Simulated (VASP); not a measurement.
The system is Cr.

```
Cr
1.0
     1.14705   -2.46703    0.00000
     1.14705    2.46703    0.00000
     0.00000    0.00000    4.06431
Cr
2
Direct
  0.87053 0.12947 0.75000
  0.12947 0.87053 0.25000
```

Base run:

| Item | Value |
| --- | --- |
| Program | VASP 6.6.1 |
| Functional | PBEsol |
| Potentials or basis | VASP PAW PBE potentials, release 64 (Cr_sv) |
| Cutoff | 700 eV |
| k mesh | 11 × 11 × 6 |
| Occupations | fermi-dirac, width 0.05 eV |
| Spin | collinear spin, ferromagnetic start |
| Starting moments | [1.5, 1.5] μB |
| Fixed moment | 3 μB |

Its results: pressure 11.5 GPa; site moments Cr +1.26 μB; largest force 0.419 eV/Å.

The run is repeated on the same cell with these changes: fixed moment from 3 μB to 1.5 μB; moments at the start from [1.5, 1.5] to [0.75, 0.75]. What comes out?

Pressure 0.7 GPa; site moments Cr +0.64 μB; largest force 0.264 eV/Å.

Caveats: the PAW data sets were made with another functional, which shifts forces and pressure a little; the total moment is fixed, so each spin has its own Fermi level and the state may be an excited one; the stress differs along the axes, from -8 to 28 GPa (at least some runs); the stress differs along the axes, from -8 to 7 GPa (at least some runs).

Two timed runs behind this (PBEsol single point; inputs of 2 atoms) needed 3.4 min of wall time each, on one MPI rank of AMD EPYC 9R14 (Zen 4) or Intel Xeon Platinum 8259CL (Skylake/Cascade Lake). Launch command: `mpirun -np 1 vasp_std > vasp.out`. The hosts were shared with other jobs.
